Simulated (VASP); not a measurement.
# AlCu (Fm-3m) in VASP: further runs, part 2 of 2

VASP 6.6.1. The steps go on from the part before.

**3. Single point, PBE**

This run uses another cell than the first one, of 16.09 Å³/atom.

Contents of INCAR:

```
PREC     = Accurate       # precision mode
ENCUT    = 600            # plane-wave cutoff, eV
EDIFF    = 1E-6           # SCF threshold, eV
ISMEAR   = 0              # smearing method
SIGMA    = 0.1            # smearing width, eV
LREAL    = False          # projectors in reciprocal space
LASPH    = True           # aspherical terms in the spheres
NELM     = 120            # most SCF steps
ALGO     = Normal         # electronic algorithm
ISIF     = 2              # what is computed and relaxed
LWAVE    = False          # write WAVECAR
LCHARG   = False          # write CHGCAR
GGA      = PE             # functional
NBANDS   = 14             # bands
GGA_COMPAT= False
```

Contents of KPOINTS:

```
regular mesh
0
Gamma
  18 18 18
```

Contents of POSCAR:

```
AlCu
1.0
    0.0000000000      2.5246336562      2.5246336562
    2.5246336562      0.0000000000      2.5246336562
    2.5246336562      2.5246336562      0.0000000000
Al Cu
1 1
Direct
    0.0000000000      0.0000000000      0.0000000000
    0.5000000000      0.5000000000      0.5000000000
```

Potentials or basis: VASP PAW PBE potentials, release 64 (Al, Cu).

Launch:

```
> cat potpaw_PBE.64/Al/POTCAR potpaw_PBE.64/Cu/POTCAR > POTCAR
> mpirun -np 1 vasp_std > vasp.out
```

OUTCAR:

```text
PREC = Accurate
   ENCUT = 600
   EDIFF = 1E-6
   ISMEAR = 0
   LREAL = False
   LASPH = True
   NELM = 120
   ISIF = 2
   GGA = PE

 ion  position               nearest neighbor table
   1  0.000  0.000  0.000-   2 2.52   2 2.52   2 2.52   2 2.52   2 2.52   2 2.52
   2  0.500  0.500  0.500-   1 2.52   1 2.52   1 2.52   1 2.52   1 2.52   1 2.52

  LATTYP: Found a face centered cubic cell.
 ALAT       =     5.0492673124

  Lattice vectors:

 A1 = (   0.0000000000,   2.5246336562,   2.5246336562)
 A2 = (   2.5246336562,   0.0000000000,   2.5246336562)
 A3 = (   2.5246336562,   2.5246336562,   0.0000000000)

Analysis of symmetry for initial positions (statically):
=====================================================================
 Subroutine PRICEL returns:
 Original cell was already a primitive cell.

 Routine SETGRP: Setting up the symmetry group for a
 face centered cubic supercell.

 Subroutine GETGRP returns: Found 48 space group operations
 (whereof 48 operations were pure point group operations)
 out of a pool of 48 trial point group operations.

The static configuration has the point symmetry O_h .

Analysis of symmetry for dynamics (positions and initial velocities):
[... 169 lines left out ...]
      1      -3.1079      2.00000
      2       2.9686      2.00000
      3       2.9686      2.00000
      4       2.9762      2.00000
      5       2.9762      2.00000
      6       2.9762      2.00000
      7      11.9596      0.00000
      8      11.9596      0.00000
      9      11.9596      0.00000
     10      15.6602      0.00000
     11      15.6602      0.00000
     12      15.6602      0.00000
     13      17.4489      0.00000
     14      18.9560      0.00000
[... 377 lines left out ...]
      1      -2.0408      2.00000
      2       2.7891      2.00000
      3       2.8240      2.00000
      4       2.8425      2.00000
      5       3.1217      2.00000
      6       3.1668      2.00000
      7       7.4254      0.00000
      8      10.7026      0.00000
      9      12.4278      0.00000
     10      14.4023      0.00000
     11      14.8358      0.00000
     12      15.4959      0.00000
     13      17.2665      0.00000
     14      18.2591      0.00000

 [... further k-points ...]
[... 5 lines left out ...]
  --------------------------------------------------------------------------------------
  -------------------------------------------------------------------------------------
  Total        0.0532427      0.0532427      0.0532427     -0.0000000     -0.0000000      0.0000000
  in kB        2.6506059      2.6506059      2.6506059     -0.0000000     -0.0000000      0.0000000
  external PRESSURE =       2.6506059 kB  Pullay stress =       0.0000000 kB

 VOLUME and BASIS-vectors are now :
 -----------------------------------------------------------------------------
  energy-cutoff  :      600.00
  volume of cell :       32.18
      direct lattice vectors                 reciprocal lattice vectors
     0.000000000  2.524633656  2.524633656    -0.198048536  0.198048536  0.198048536
     2.524633656  0.000000000  2.524633656     0.198048536 -0.198048536  0.198048536
     2.524633656  2.524633656  0.000000000     0.198048536  0.198048536 -0.198048536

 POSITION                                       TOTAL-FORCE (eV/Angst)
 -----------------------------------------------------------------------------------
      0.00000      0.00000      0.00000        -0.000000      0.000000      0.000000
      2.52463      2.52463      2.52463         0.000000     -0.000000     -0.000000
 -----------------------------------------------------------------------------------
    total drift:                                0.000000     -0.000000      0.000000

  FREE ENERGIE OF THE ION-ELECTRON SYSTEM (eV)
  ---------------------------------------------------
  free  energy   TOTEN  =        -7.0350914747 eV

  energy  without entropy=       -7.0313241995  energy(sigma->0) =       -7.03320784
```

It took 1.9 min on 1 thread of Intel Xeon 8481C, shared host; peak memory 0.25 GiB.

What came out:

```yaml
Free_energy: -7.0351 eV
Pressure: 0.3 GPa
Band_gap_on_the_k_mesh: zero (bands 7 and 8 overlap by 6.98 eV)
```

Levels at points of the mesh, in eV from the Fermi level:
| k point | band 4 | band 5 | band 6 | band 7 | band 8 | band 9 | band 10 | band 11 |
| --- | --- | --- | --- | --- | --- | --- | --- | --- |
| (0.00, 0.00, 0.00) | -3.52 | -3.52 | -3.52 | 5.46 | 5.46 | 5.46 | 9.16 | 9.16 |
| (0.50, 0.00, 0.00) | -3.81 | -3.16 | -3.16 | -2.58 | 5.61 | 5.61 | 6.21 | 6.21 |
| (0.50, 0.50, 0.00) | -3.36 | -3.07 | -3.07 | -1.88 | 1.05 | 1.05 | 3.46 | 5.15 |

**4. Relaxation of cell and atoms, PBE**

Contents of INCAR:

```
SYSTEM = AlCu
PREC = Accurate ; ENCUT = 600
EDIFF = 1E-7 ; ISMEAR = 0
SIGMA = 0.1 ; LREAL = .False.
LASPH = .True. ; NELM = 120
ALGO = Normal ; ISIF = 3
LWAVE = .False. ; LCHARG = .False.
GGA = PE ; IBRION = 2
NSW = 90 ; EDIFFG = -0.04
GGA_COMPAT = .False. ; NELMIN = 4
```

Contents of KPOINTS:

```
Automatic mesh
0
Gamma
  6 6 6
  0 0 0
```

Contents of POSCAR:

```
AlCu
1.0
    0.0000000000      2.3238485500      2.3238485500
    2.3238485500      0.0000000000      2.3238485500
    2.3238485500      2.3238485500      0.0000000000
Al Cu
1 1
Direct
    0.0000000000      0.0000000000      0.0000000000
    0.5000000000      0.5000000000      0.5000000000
```

Launch:

```
> cat potpaw_PBE.64/Al/POTCAR potpaw_PBE.64/Cu/POTCAR > POTCAR
> mpirun -np 1 vasp_std > vasp.out
```

Run time: 38 s. Hardware: 1 thread of Intel Xeon 8481C, shared host; peak memory 0.16 GiB.

Results (log left out):

```
Free energy                           : -7.0019 eV
Relaxed volume                        : 16.21 Å³/atom
Relaxed cell                          : a = 3.579 Å, b = 3.579 Å, c = 3.579 Å, α = 60.00°, β = 60.00°, γ = 60.00°
Space group after relaxing (to 0.1 Å) : Fm-3m (No. 225)
Energy gained by relaxing             : 334.2 meV/atom
Ionic steps                           : 3
Pressure after relaxing               : 0.2 GPa
Band gap on the k mesh                : zero (bands 7 and 8 overlap by 6.84 eV)
```

The path:
| step | energy change (eV) | largest force (eV/Å) | pressure (GPa) | volume (Å³) |
| --- | --- | --- | --- | --- |
| 1 | 0.0000 | 0.0000 | 36.31 | 25.10 |
| 2 | -0.5524 | 0.0000 | -7.50 | 36.91 |
| 3 | -0.6684 | 0.0000 | 0.20 | 32.42 |

Final structure:
```
CELL_PARAMETERS angstrom
0.00000 2.53093 2.53093
2.53093 0.00000 2.53093
2.53093 2.53093 0.00000
ATOMIC_POSITIONS crystal
Al 0.00000 0.00000 0.00000
Cu 0.50000 0.50000 0.50000
```

Levels at points of the mesh, in eV from the Fermi level:
```
           k point  band 5  band 6  band 7  band 8  band 9  band 10
(0.00, 0.00, 0.00)   -3.35   -3.35    5.58    5.58    5.58     9.29
(0.50, 0.00, 0.00)   -2.99   -2.99   -2.41    5.75    5.75     6.33
(0.50, 0.50, 0.00)   -2.90   -2.90   -1.72    1.20    1.20     3.57
```

Caveat: the k points lie up to 0.36 Å⁻¹ apart in the final cell, too coarse for converged energies and pressures of a metal; the volume moved by over 15 % at a fixed basis, so the end points are rough.

**5. Overview**

```tsv
task	cell	k mesh	gap on the mesh (eV)	pressure (GPa)
single point	a = 3.286 Å, angles 60.0°, 2 atoms	6 × 6 × 6	none	36.3
single point	a = 3.570 Å, angles 60.0°, 2 atoms	18 × 18 × 18	none	0.3
relaxation of cell and atoms	relaxed from a = 3.286 Å, angles 60.0°, 2 atoms	6 × 6 × 6	none	0.2
```

Alike in all rows: level PBE; potentials or basis VASP PAW PBE potentials, release 64 (Al, Cu); no spin polarisation; cutoff (eV) 600; smearing gaussian 0.1 eV.

Caveats: some runs use coarse meshes; the volume moved by over 15 % at a fixed basis, so the end points are rough (at least some runs).

Total energies depend on the potentials used, so only differences within one code and one set of settings carry meaning.
